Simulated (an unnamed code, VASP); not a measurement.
# One calculation of CuI, two programs

```xyz
4
Lattice="3.7332 -3.7111 0.0000 3.7332 3.7111 0.0000 0.0000 0.0000 4.3070" Properties=species:S:1:pos:R:3 pbc="T T T"
Cu    3.7332    0.5905    3.2302
Cu    3.7332   -0.5905    1.0767
I     3.7332   -2.0043    3.2302
I     3.7332    2.0043    1.0767
```

Alike in both runs: task relaxation of cell and atoms; functional BLYP; dispersion D3(BJ); k mesh 4 × 4 × 4; no spin polarisation.

|  | VASP | unnamed code |
| --- | --- | --- |
| version | VASP 6.6.1 | unnamed code |
| potentials or method | VASP PAW PBE potentials, release 64 (Cu, I), cutoff 600 eV | plane waves, PAW |
| occupations | gaussian, width 0.01 eV | fixed |
| valence electrons in the cell | 36 | 72 |

```tsv
	VASP	unnamed code	unnamed code less VASP
relaxed volume (Å³/atom)	24.59	24.59	+0.002
relaxed length of the cell vector where the two differ most in proportion (Å)	4.447	4.435	-0.0125
```

VASP's potentials were made for PBE, not for BLYP. VASP's potentials hold 36 valence electrons a cell and the unnamed code's 72, so a difference there can come from the potentials and not from the codes.

Spin-orbit coupling is off throughout. Noted on VASP's run: the volume moved by over 15 %.
